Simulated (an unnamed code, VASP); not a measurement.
# Two plane-wave programs on CaSe

```
Ca Se
1.0
     4.13168    0.00000    0.00000
    -2.06584    3.57814    0.00000
     0.00000    0.00000    7.16250
Ca Se
2 2
Direct
  0.00000 0.00000 0.00000
  0.00000 0.00000 0.50000
  0.33333 0.66667 0.25000
  0.66667 0.33333 0.75000
```

Alike in both runs: task single point; functional HSE06; k mesh 6 × 6 × 2; no spin polarisation.

|  | VASP | unnamed code |
| --- | --- | --- |
| version | VASP 6.6.1 | unnamed code |
| potentials or method | VASP PAW PBE potentials, release 64 (Ca_sv, Se) | plane waves, PAW |
| plane-wave cutoff (eV) | 520 | 420 |
| occupations | gaussian, width 0.01 eV | fixed |
| valence electrons in the cell | 32 | 52 |

|  | VASP | unnamed code | unnamed code less VASP |
| --- | --- | --- | --- |
| gap on the k mesh at the Fermi level (eV) | 3.21 | 3.20 | -0.010 |
| pressure (GPa) | 0.3 | 0.2 | -0.06 |
| traceless stress, the component that is largest in VASP (GPa) | 0.10 | 0.09 | -0.014 |

VASP's potentials hold 32 valence electrons a cell and the unnamed code's 52, so a difference there can come from the potentials and not from the codes. The unnamed code's warnings: stress exchange threshold loose, stress scf threshold loose.

The k mesh is coarse, so the values compare programs but aren't converged.

Run times:

|  | VASP | unnamed code |
| --- | --- | --- |
| wall time | not given | 86 s |
| run on | 4 cores (one MPI rank each) | 4 threads |
| processor | AMD EPYC 7R13 (Zen 3) | Arm Neoverse N1 |
| launch command | `mpirun -np 4 vasp_std > vasp.out` | `dft run input.yaml --threads 4 --pin off --max-ram 3686MiB --backend cpu --events-out ev --progress --plain --runs-dir out` |

Each run was timed once on a shared host, so it is rough. A run may also have computed things that aren't shown. The unnamed code was a development build. These times show the scale of the cost.
